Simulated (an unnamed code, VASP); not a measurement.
## PbS in VASP and in the unnamed code

Contents of INCAR:

```
PREC = Accurate
ENCUT = 520
EDIFF = 1E-6
ISMEAR = 0
SIGMA = 0.15
LREAL = False
LASPH = True
NELM = 80
ALGO = Normal
ISIF = 2
LWAVE = False
LCHARG = True
LELF = True
LVHAR = True
NBANDS = 17
```

Contents of KPOINTS:

```
Automatic mesh
0
Gamma
  14 14 14
```

File POSCAR:

```
PbS
1.0
    3.3613662800      0.0000000000      0.0000000000
    0.0000000000      3.3613662800      0.0000000000
    0.0000000000      0.0000000000      3.9459517200
Pb S
1 1
Direct
    0.0000000000      0.0000000000      0.0000000000
    0.5000000000      0.5000000000      0.5000000000
```

Input for the unnamed code:

```yaml
crystal:
  lattice:
    - [3.36136628, 0.0, 0.0]
    - [0.0, 3.36136628, 0.0]
    - [0.0, 0.0, 3.94595172]
  atoms:
    - { symbol: Pb, position: [0.0, 0.0, 0.0] }
    - { symbol: S, position: [0.5, 0.5, 0.5] }
basis:
  ecutwfc: 420
kpoints:
  mp_grid: { grid: [14, 14, 14] }
hamiltonian:
  xc: lda
scf:
  occupations: { method: gaussian, width: 0.15 }
output:
  forces: true
  stress: true
  eigenvalues: true
```

Change from the starting cell: strain -0.080 along x and y, +0.080 along z, atoms carried along.

Alike in both runs: task single point; functional LDA; k mesh 14 × 14 × 14; occupations gaussian, width 0.15 eV; no spin polarisation.

|  | VASP | unnamed code |
| --- | --- | --- |
| version | VASP 6.6.1 | unnamed code |
| potentials or method | VASP PAW LDA potentials, release 64 (Pb_d, S) | scalar-relativistic, plane waves, PAW |
| plane-wave cutoff (eV) | 520 | 420 |
| valence electrons in the cell | 20 | 20 |

VASP gave:

- gap on the k mesh at the Fermi level (eV): none
- pressure (GPa): 0.3
- traceless stress, the component that is largest in VASP (GPa): -8.90

What did the unnamed code give for the same quantities?

gap on the k mesh at the Fermi level (eV): none; pressure (GPa): 0.2; traceless stress, the component that is largest in VASP (GPa): -8.90.

LDA's correlation is that of Perdew and Zunger in VASP and of Perdew and Wang (1992) in the unnamed code. A gap of «none» marks a metal or a gap that the smearing closes.

Neither program's run includes spin-orbit coupling.

Run times:

|  | VASP | unnamed code |
| --- | --- | --- |
| wall time | not given | 11 s |
| run on | 1 core | 1 thread |
| processor | Intel Xeon 6975P-C (Granite Rapids) | not recorded |
| launch command | `mpirun -np 1 vasp_std > vasp.out` | `dft run input.yaml --threads 1 --pin off --max-ram 1228MiB --backend cpu --events-out ev --progress --plain --runs-dir out` |

Each time is that of a single run on a host shared with other jobs, which can slow it. A time includes anything else that the run computed. The unnamed code was a development build.
